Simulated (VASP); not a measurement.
# Ti3O (Fm-3m) in VASP: notebook

Ti3O is run at these levels: PBE; tasks: single point.

Everything below comes from runs of VASP 6.6.1. Logs are shortened: lines on timing, memory, paths and dates and some standing lists are left out, and cuts for length are marked.

## Step 1: The cell of the first run

It takes space group Fm-3m (No. 225, cubic). Conventional cell: a = 6.118 Å, b = 6.118 Å, c = 6.118 Å, α = 90.00°, β = 90.00°, γ = 90.00°. Within 3.5 Å of Ti (site symmetry m-3m) lie 8 Ti at 2.65 Å and 6 O at 3.06 Å. Within 3.5 Å of Ti (site symmetry -43m) lie 10 Ti at 2.65 to 3.06 Å and 4 O at 2.65 Å. O (site symmetry m-3m) has 14 Ti at 2.65 to 3.06 Å within 3.5 Å.

## Step 2: Single point, PBE, collinear spin

INCAR reads:

```
PREC     = Accurate       # precision mode
ENCUT    = 520            # plane-wave cutoff, eV
EDIFF    = 1E-6           # SCF threshold, eV
ISMEAR   = 0              # smearing method
SIGMA    = 0.1            # smearing width, eV
LREAL    = F              # projectors in reciprocal space
LASPH    = T              # aspherical terms in the spheres
NELM     = 150            # most SCF steps
ALGO     = Normal         # electronic algorithm
ISIF     = 2              # what is computed and relaxed
LWAVE    = F              # write WAVECAR
LCHARG   = T              # write CHGCAR
ISPIN    = 2              # spin polarisation
MAGMOM   = -0.59 -0.18 -0.18 0 # initial moments
LORBIT   = 11             # projections on sites
LMAXMIX  = 4              # l up to which the mixer works
GGA      = PE             # functional
LELF     = T              # ELF
LVHAR    = T            
NBANDS   = 33             # bands
```

KPOINTS reads:

```
Automatic mesh
0
Gamma
  14 14 14
```

POSCAR reads:

```
Ti3O
1.0
    0.0000000000      3.0592431074      3.0592431074
    3.0592431074      0.0000000000      3.0592431074
    3.0592431074      3.0592431074      0.0000000000
Ti O
3 1
Direct
    0.5000000000      0.5000000000      0.5000000000
    0.7500000000      0.7500000000      0.7500000000
    0.2500000000      0.2500000000      0.2500000000
    0.0000000000      0.0000000000      0.0000000000
```

Potentials or basis: VASP PAW PBE potentials, release 64 (Ti_sv, O).

On the command line:

```sh
$ cat potpaw_PBE.64/Ti_sv/POTCAR potpaw_PBE.64/O/POTCAR > POTCAR
$ mpirun -np 1 vasp_std > vasp.out
```

OUTCAR:

```text
PREC = Accurate
   ENCUT = 520
   EDIFF = 1E-6
   ISMEAR = 0
   LREAL = F
   LASPH = T
   NELM = 150
   ISIF = 2
   ISPIN = 2
   LORBIT = 11
   GGA = PE

 ion  position               nearest neighbor table
   1  0.500  0.500  0.500-   3 2.65   3 2.65   3 2.65   2 2.65   3 2.65   2 2.65   2 2.65   2 2.65

   2  0.750  0.750  0.750-   1 2.65   1 2.65   1 2.65   1 2.65
   3  0.250  0.250  0.250-   1 2.65   1 2.65   1 2.65   1 2.65
   4  0.000  0.000  0.000-

  LATTYP: Found a face centered cubic cell.
 ALAT       =     6.1184862148

  Lattice vectors:

 A1 = (   0.0000000000,   3.0592431074,   3.0592431074)
 A2 = (   3.0592431074,   0.0000000000,   3.0592431074)
 A3 = (   3.0592431074,   3.0592431074,   0.0000000000)

Analysis of symmetry for initial positions (statically):
=====================================================================
 Subroutine PRICEL returns:
 Original cell was already a primitive cell.

 Routine SETGRP: Setting up the symmetry group for a
 face centered cubic supercell.

 Subroutine GETGRP returns: Found 48 space group operations
 (whereof 48 operations were pure point group operations)
 out of a pool of 48 trial point group operations.

The static configuration has the point symmetry O_h .

Analysis of symmetry for dynamics (positions and initial velocities):
=====================================================================
 Subroutine PRICEL returns:
 Original cell was already a primitive cell.

 Routine SETGRP: Setting up the symmetry group for a
 face centered cubic supercell.

 Subroutine GETGRP returns: Found 48 space group operations
 (whereof 48 operations were pure point group operations)
 out of a pool of 48 trial point group operations.

The dynamic configuration has the point symmetry O_h .

Analysis of structural, dynamic, and magnetic symmetry:
=====================================================================
 Subroutine PRICEL returns:
 Original cell was already a primitive cell.

 Routine SETGRP: Setting up the symmetry group for a
 face centered cubic supercell.

 Subroutine GETGRP returns: Found 48 space group operations
 (whereof 48 operations were pure point group operations)
 out of a pool of 48 trial point group operations.

The overall configuration has the point symmetry O_h .

 Subroutine INISYM returns: Found 48 space group operations
 (whereof 48 operations are pure point group operations),
 and found     1 'primitive' translations

----------------------------------------------------------------------------------------

                                     Primitive cell

  volume of cell :      57.2627

  direct lattice vectors                    reciprocal lattice vectors
     0.000000000  3.059243107  3.059243107    -0.163439120  0.163439120  0.163439120
     3.059243107  0.000000000  3.059243107     0.163439120 -0.163439120  0.163439120
     3.059243107  3.059243107  0.000000000     0.163439120  0.163439120 -0.163439120

  length of vectors
     4.326423093  4.326423093  4.326423093     0.283084859  0.283084859  0.283084859

  position of ions in fractional coordinates (direct lattice)
     0.500000000  0.500000000  0.500000000
     0.750000000  0.750000000  0.750000000
     0.250000000  0.250000000  0.250000000
     0.000000000  0.000000000  0.000000000

  ion indices of the primitive-cell ions
   primitive index   ion index
                 1           1
                 2           2
                 3           3
                 4           4

----------------------------------------------------------------------------------------

 KPOINTS: Automatic mesh

Automatic generation of k-mesh.
 Grid dimensions read from file:
 generate k-points for:   14   14   14

 Generating k-lattice:

  Cartesian coordinates                     Fractional coordinates (reciprocal lattice)
    -0.011674223  0.011674223  0.011674223     0.071428571  0.000000000  0.000000000
     0.011674223 -0.011674223  0.011674223     0.000000000  0.071428571  0.000000000
     0.011674223  0.011674223 -0.011674223     0.000000000  0.000000000  0.071428571

  Length of vectors
     0.020220347  0.020220347  0.020220347

  Shift w.r.t. Gamma in fractional coordinates (k-lattice)
     0.000000000  0.000000000  0.000000000

 Subroutine IBZKPT returns following result:
 ===========================================

 Found    104 irreducible k-points:

 Following reciprocal coordinates:
            Coordinates               Weight
  0.000000  0.000000  0.000000      1.000000
  0.071429  0.000000  0.000000      8.000000
  0.142857  0.000000  0.000000      8.000000
  0.214286  0.000000  0.000000      8.000000
  0.285714  0.000000  0.000000      8.000000
  0.357143  0.000000  0.000000      8.000000
[... 16 lines left out ...]
  0.214286  0.142857  0.000000     24.000000
  0.285714  0.142857  0.000000     24.000000
 [... further k-points ...]
   k-points           NKPTS =    104   k-points in BZ     NKDIM =    104   number of bands    NBANDS=     33
   number of dos      NEDOS =    301   number of ions     NIONS =      4
   total plane-waves  NPLWV =  32768
   dimension x,y,z NGX =    32 NGY =   32 NGZ =   32
   dimension x,y,z NGXF=    64 NGYF=   64 NGZF=   64
   ions per type =               3   1
   NGX,Y,Z   is equivalent  to a cutoff of  12.30, 12.30, 12.30 a.u.
   NGXF,Y,Z  is equivalent  to a cutoff of  24.59, 24.59, 24.59 a.u.
 SYSTEM =  unknown system
   PREC   = accura    normal or accurate (medium, high low for compatibility)
   ISTART =      0    job   : 0-new  1-cont  2-samecut
   ICHARG =      2    charge: 1-file 2-atom 10-const
   ISPIN  =      2    spin polarized calculation?
   LNONCOLLINEAR =      F non collinear calculations
   LSORBIT =      F    spin-orbit coupling
   LASPH  =      T    aspherical Exc in radial PAW
   ENCUT  =  520.0 eV  38.22 Ry    6.18 a.u.   8.04  8.04  8.04*2*pi/ulx,y,z
   NELM   =    150;   NELMIN=  2; NELMDL= -5     # of ELM steps
   EDIFF  = 0.1E-05   stopping-criterion for ELM
   LREAL  =      F    real-space projection
   EDIFFG = 0.1E-04   stopping-criterion for IOM
   NSW    =      0    number of steps for IOM
   IBRION =     -1    ionic relax: 0-MD 1-quasi-New 2-CG
   NFREE  =      0    steps in history (QN), initial steepest desc. (CG)
   ISIF   =      2    stress and relaxation
   ISYM   =      2    0-nonsym 1-usesym 2-fastsym
   POTIM  = 0.5000    time-step for ionic-motion
   TEBEG  =    0.0;   TEEND  =   0.0 temperature during run
   PSTRESS=    0.0 pullay stress
   NELECT =      42.0000    total number of electrons
   NUPDOWN=      -1.0000    fix difference up-down
   EMIN   =  10.00;   EMAX   =-10.00  energy-range for DOS
   EFERMI =   0.00;   METHOD = LEGACY
   ISMEAR =     0;   SIGMA  =   0.10  broadening in eV -4-tet -1-fermi 0-gaus
   EFERMI_NEDOS =   21; number of points for ismear=-14 and -15
   IALGO  =     38    algorithm
   IMIX   =      4    mixing-type and parameters
     AMIX     =   0.40;   BMIX     =  1.00
     AMIX_MAG =   1.60;   BMIX_MAG =  1.00
  volume/ion in A,a.u.               =      14.32        96.61
  Fermi-wavevector in a.u.,A,eV,Ry     =   1.476388  2.789969 29.656925  2.179723
  Thomas-Fermi vector in A             =   2.590921
   LORBIT       =     11    0 simple, 1 ext, 2 COOP (PROOUT), +10 PAW based schemes
   GGA     = PE    functional components
   LHFCALC =     F    Hartree Fock is set to
   AEXX    =    0.0000 exact exchange contribution
   IVDW    =     0    specifies the selected vdW correction
   LEPSILON=     F    determine dielectric tensor
   LRPA    =     F    only Hartree local field effects (RPA)
 spin polarized calculation
 Gauss-broadening in eV      SIGMA  =   0.10
  energy-cutoff  :      520.00
  volume of cell :       57.26
 maximum number of plane-waves:      1572
   NGX = 17   NGY = 17   NGZ = 17

 number of electron      41.9999985 magnetization      -1.1435040

 Free energy of the ion-electron system (eV)
  ---------------------------------------------------
  ext. energy  EPLUGINS =         0.00000000
  ---------------------------------------------------
  free energy    TOTEN  =       -27.34322598 eV

  energy without entropy =      -27.30596555  energy(sigma->0) =      -27.32459577

 E-fermi :   8.3419     XC(G=0): -11.6771

 val. band max:        8.3417667344   @ k =  -0.2143   0.0714   0.0000
 cond. band min:       8.3429870057   @ k =   0.5000   0.4286   0.0000
 fundamental gap:      0.0012202713
 Fermi energy:         8.3419033742

 spin component 1

 k-point     1 :       0.0000    0.0000    0.0000
  band No.  band energies     occupation
      1     -48.3191      1.00000
      2     -48.2250      1.00000
      3     -47.2584      1.00000
      4     -24.6443      1.00000
      5     -24.6443      1.00000
      6     -24.6443      1.00000
[... 25 lines left out ...]
     32      11.8740      0.00000
     33      17.5913      0.00000

 k-point     2 :       0.0714    0.0000    0.0000
  band No.  band energies     occupation
      1     -48.3173      1.00000
      2     -48.2259      1.00000
      3     -47.2594      1.00000
      4     -24.6551      1.00000
      5     -24.6458      1.00000
      6     -24.6458      1.00000
[... 25 lines left out ...]
     32      11.8571      0.00000
     33      17.0208      0.00000
[... 754 lines left out ...]
     32      12.0013      0.00000
     33      15.5605      0.00000

 k-point    24 :       0.2857    0.1429    0.0000
  band No.  band energies     occupation
      1     -48.2970      1.00000
      2     -48.2361      1.00000
      3     -47.2705      1.00000
      4     -24.7175      1.00000
      5     -24.7168      1.00000
      6     -24.6152      1.00000
[... 25 lines left out ...]
     32      12.1075      0.00000
     33      14.6862      0.00000

 [... further k-points ...]

 spin component 2

 k-point     1 :       0.0000    0.0000    0.0000
  band No.  band energies     occupation
      1     -48.4795      1.00000
      2     -48.3733      1.00000
      3     -47.7223      1.00000
      4     -24.7940      1.00000
      5     -24.7939      1.00000
      6     -24.7939      1.00000
[... 25 lines left out ...]
     32      11.6352      0.00000
     33      17.3128      0.00000

 k-point     2 :       0.0714    0.0000    0.0000
  band No.  band energies     occupation
      1     -48.4773      1.00000
      2     -48.3742      1.00000
      3     -47.7236      1.00000
      4     -24.8175      1.00000
      5     -24.8009      1.00000
      6     -24.8009      1.00000
[... 25 lines left out ...]
     32      11.6252      0.00000
     33      16.7287      0.00000
[... 754 lines left out ...]
     32      11.7711      0.00000
     33      15.2634      0.00000

 k-point    24 :       0.2857    0.1429    0.0000
  band No.  band energies     occupation
      1     -48.4526      1.00000
      2     -48.3844      1.00000
      3     -47.7393      1.00000
      4     -24.9044      1.00000
      5     -24.9018      1.00000
      6     -24.7985      1.00000
[... 25 lines left out ...]
     32      11.8470      0.00000
     33      14.3885      0.00000

 [... further k-points ...]

------------------------ aborting loop because EDIFF is reached ----------------------------------------

  FORCE on cell =-STRESS in cart. coord.  units (eV):
  Direction    XX          YY          ZZ          XY          YZ          ZX
  --------------------------------------------------------------------------------------
  -------------------------------------------------------------------------------------
  Total       -0.1011400     -0.1011400     -0.1011400      0.0000000      0.0000000      0.0000000
  in kB       -2.8298386     -2.8298386     -2.8298386      0.0000000      0.0000000      0.0000000
  external PRESSURE =      -2.8298386 kB  Pullay stress =       0.0000000 kB

 VOLUME and BASIS-vectors are now :
 -----------------------------------------------------------------------------
  energy-cutoff  :      520.00
  volume of cell :       57.26
      direct lattice vectors                 reciprocal lattice vectors
     0.000000000  3.059243107  3.059243107    -0.163439120  0.163439120  0.163439120
     3.059243107  0.000000000  3.059243107     0.163439120 -0.163439120  0.163439120
     3.059243107  3.059243107  0.000000000     0.163439120  0.163439120 -0.163439120

 POSITION                                       TOTAL-FORCE (eV/Angst)
 -----------------------------------------------------------------------------------
      3.05924      3.05924      3.05924        -0.000000     -0.000000     -0.000000
      4.58886      4.58886      4.58886        -0.000000      0.000000     -0.000000
      1.52962      1.52962      1.52962         0.000000      0.000000      0.000000
      0.00000      0.00000      0.00000        -0.000000     -0.000000     -0.000000
 -----------------------------------------------------------------------------------
    total drift:                               -0.000000     -0.000000      0.000000

  FREE ENERGIE OF THE ION-ELECTRON SYSTEM (eV)
  ---------------------------------------------------
  free  energy   TOTEN  =       -27.3432259841 eV

  energy  without entropy=      -27.3059655520  energy(sigma->0) =      -27.32459577

 total charge

# of ion       s       p       d       tot
------------------------------------------
    1        2.328   6.010   2.259  10.598
    2        2.221   6.075   2.002  10.298
    3        2.221   6.075   2.002  10.298
    4        1.629   3.135   0.000   4.764
--------------------------------------------------
tot          8.399  21.296   6.263  35.959

 magnetization (x)

# of ion       s       p       d       tot
------------------------------------------
    1       -0.009  -0.011  -0.539  -0.559
    2       -0.003  -0.017  -0.152  -0.172
    3       -0.003  -0.017  -0.152  -0.172
    4       -0.003  -0.003   0.000  -0.005
--------------------------------------------------
tot         -0.017  -0.047  -0.844  -0.909
```

Run time: 3.6 min. Hardware: 1 thread of AMD EPYC 9R45 (Zen 5), shared host; peak memory 0.37 GiB.

What came out:

```yaml
Free_energy: -27.3432 eV
Pressure: -0.3 GPa
Net_moment: -1.14 μB per cell
Site_moments: Ti -0.56, -0.17 (each value once); O -0.01 μB
Valence_electrons_inside_the_program's_atomic_spheres: Ti 10.60, 10.30 (each value once); O 4.76
```

Levels at points of the mesh, in eV from the Fermi level:
Spin up:
```tsv
k point	band 18	band 19	band 20	band 21	band 22	band 23
(0.00, 0.00, 0.00)	-1.84	-1.84	0.32	0.32	0.32	1.16
(0.50, 0.00, 0.00)	-0.44	-0.44	-0.03	0.15	0.15	0.50
(0.50, 0.50, 0.00)	-1.70	-0.40	-0.06	-0.06	0.07	0.74
```
Spin down:
| k point | band 18 | band 19 | band 20 | band 21 | band 22 | band 23 | band 24 | band 25 | band 26 | band 27 |
| --- | --- | --- | --- | --- | --- | --- | --- | --- | --- | --- |
| (0.00, 0.00, 0.00) | -2.00 | -2.00 | -0.18 | -0.18 | -0.18 | 0.94 | 0.94 | 0.94 | 2.74 | 2.74 |
| (0.50, 0.00, 0.00) | -0.80 | -0.80 | -0.25 | -0.02 | -0.02 | 0.15 | 0.80 | 0.80 | 1.06 | 1.06 |
| (0.50, 0.50, 0.00) | -2.04 | -0.49 | -0.49 | -0.49 | -0.19 | 0.62 | 1.18 | 1.18 | 1.39 | 2.34 |

## Step 3: Single point, PBE, collinear spin

INCAR reads:

```
SYSTEM = Ti3O
PREC = Accurate ; ENCUT = 520
EDIFF = 1E-6 ; ISMEAR = 0
SIGMA = 0.1 ; LREAL = .False.
LASPH = .True. ; NELM = 150
ALGO = Normal ; ISIF = 2
LWAVE = .False. ; LCHARG = .True.
ISPIN = 2 ; MAGMOM = -0.32 -0.32 -0.32 0
LORBIT = 11 ; LMAXMIX = 4
GGA = PE ; LELF = .True.
LVHAR = .True. ; NBANDS = 33
```

KPOINTS reads:

```
regular mesh
0
Gamma
  14 14 14
  0 0 0
```

POSCAR is that of step 2.

Potentials or basis: VASP PAW PBE potentials, release 64 (Ti_sv, O).

On the command line:

```sh
$ cat potpaw_PBE.64/Ti_sv/POTCAR potpaw_PBE.64/O/POTCAR > POTCAR
$ mpirun -np 1 vasp_std > vasp.out
```

Run time: 3.8 min. Hardware: 1 thread of AMD EPYC 9R45 (Zen 5), shared host; peak memory 0.36 GiB.

The run converged. Its results:

* Free energy: -27.3432 eV
* Pressure: -0.3 GPa
* Net moment: -1.14 μB per cell
* Site moments: Ti -0.56, -0.17 (each value once); O -0.01 μB
* Valence electrons inside the program's atomic spheres: Ti 10.60, 10.30 (each value once); O 4.76

Levels at points of the mesh, in eV from the Fermi level:
Spin up:
| k point | band 17 | band 18 | band 19 | band 20 | band 21 | band 22 | band 23 | band 24 |
| --- | --- | --- | --- | --- | --- | --- | --- | --- |
| (0.00, 0.00, 0.00) | -3.79 | -1.84 | -1.84 | 0.32 | 0.32 | 0.32 | 1.16 | 1.16 |
| (0.50, 0.00, 0.00) | -0.57 | -0.44 | -0.44 | -0.03 | 0.15 | 0.15 | 0.50 | 1.03 |
| (0.50, 0.50, 0.00) | -1.88 | -1.70 | -0.40 | -0.06 | -0.06 | 0.07 | 0.74 | 1.45 |
Spin down:
| k point | band 19 | band 20 | band 21 | band 22 | band 23 | band 24 | band 25 | band 26 |
| --- | --- | --- | --- | --- | --- | --- | --- | --- |
| (0.00, 0.00, 0.00) | -2.00 | -0.18 | -0.18 | -0.18 | 0.94 | 0.94 | 0.94 | 2.74 |
| (0.50, 0.00, 0.00) | -0.80 | -0.25 | -0.02 | -0.02 | 0.15 | 0.80 | 0.80 | 1.06 |
| (0.50, 0.50, 0.00) | -0.49 | -0.49 | -0.49 | -0.19 | 0.62 | 1.18 | 1.18 | 1.39 |
